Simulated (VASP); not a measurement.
Mg16O16F (a cell with a defect): single point with PBEsol

The system is Mg16O16F (a cell with a defect).

```
Mg O F
1.0
    -4.25438    4.25438    4.25438
     4.25438   -4.25438    4.25438
     4.25438    4.25438   -4.25438
Mg O F
16 16 1
Direct
  0.00833 0.00855 0.00794
  0.00155 0.25482 0.74942
  0.00316 0.49848 0.49780
  0.00159 0.75013 0.25423
  0.25471 0.00174 0.74945
  0.24516 0.24532 0.49625
  0.24513 0.49689 0.24458
  0.25472 0.75009 0.00109
  0.49830 0.00324 0.49781
  0.49673 0.24526 0.24457
  0.49831 0.49849 0.00246
  0.49147 0.75022 0.74948
  0.74993 0.00175 0.25423
  0.74995 0.25491 0.00110
  0.75001 0.49147 0.74939
  0.74984 0.74998 0.49067
  0.00390 0.00403 0.50782
  0.99151 0.24566 0.24499
  0.00393 0.50849 0.00338
  0.04934 0.75005 0.74944
  0.24550 0.99163 0.24495
  0.24545 0.24560 0.99093
  0.25447 0.49611 0.74942
  0.25443 0.75010 0.49543
  0.50840 0.00411 0.00342
  0.49601 0.25457 0.74942
  0.45054 0.45067 0.44995
  0.49602 0.75010 0.25384
  0.74993 0.04937 0.74951
  0.74997 0.25453 0.49547
  0.74996 0.49615 0.25384
  0.75004 0.75022 0.04867
  0.74990 0.74990 0.74916
```

```
Program                : VASP 6.6.1
Task                   : single point
Functional             : PBEsol
Potentials or basis    : VASP PAW PBE potentials, release 64 (Mg, O, F)
Cutoff                 : 520 eV
k mesh                 : 1 × 1 × 1, shifted
Occupations            : fermi-dirac, width 0.01 eV
Spin                   : no spin polarisation
Dipole correction      : no
Charge                 : -1
Further INCAR settings : LREAL = Auto; ALGO = Normal; EDIFF = 1e-06; NBANDS = 90; NELECT = 136.0
```

```
Largest force : 0.043 eV/Å
```

Forces on the atoms (eV/Å):
```
Mg  -0.025 -0.022 -0.021
Mg   0.002 -0.001 -0.008
Mg   0.009  0.003  0.001
Mg   0.000 -0.009 -0.001
Mg  -0.003  0.002 -0.008
Mg  -0.003 -0.002  0.008
Mg  -0.001  0.009 -0.002
Mg  -0.004 -0.007  0.004
Mg   0.002  0.010  0.002
Mg   0.008 -0.001 -0.003
Mg   0.003  0.005  0.008
Mg  -0.026  0.024  0.023
Mg  -0.009  0.002 -0.001
Mg  -0.009 -0.002  0.003
Mg   0.024 -0.024  0.024
Mg   0.024  0.026 -0.023
O   -0.009 -0.011  0.019
O    0.019  0.010  0.010
O   -0.010  0.019 -0.011
O    0.017 -0.020 -0.017
O    0.011  0.018  0.010
O    0.011  0.009  0.018
O    0.011 -0.012 -0.019
O    0.012 -0.019 -0.011
O    0.019 -0.010 -0.011
O   -0.011  0.010 -0.020
O    0.018  0.016  0.019
O   -0.009 -0.021  0.009
O   -0.019  0.015 -0.017
O   -0.020  0.009 -0.010
O   -0.019 -0.011  0.010
O   -0.017 -0.017  0.015
F    0.005  0.000 -0.001
```

Levels at points of the mesh, in eV from the Fermi level:
```
           k point  band 64  band 65  band 66  band 67  band 68  band 69  band 70  band 71  band 72  band 73
(0.25, 0.25, 0.25)    -1.07    -1.07    -0.35    -0.34    -0.34     5.95     5.95     5.95     6.24     8.27
```

It took 120 s on 1 thread of Intel(R) Xeon(R) Processor (Emerald Rapids) (shared host), peak memory 0.41 GiB.

Caveat: the k points lie up to 1.04 Å⁻¹ apart, too coarse for converged energies, forces and pressures; the cell carries a net charge on a neutralising background, which shifts energy and pressure; the cell is charged against a uniform background, so pressure and absolute levels hang on convention; the PAW data sets were made with another functional, which shifts forces and pressure a little.
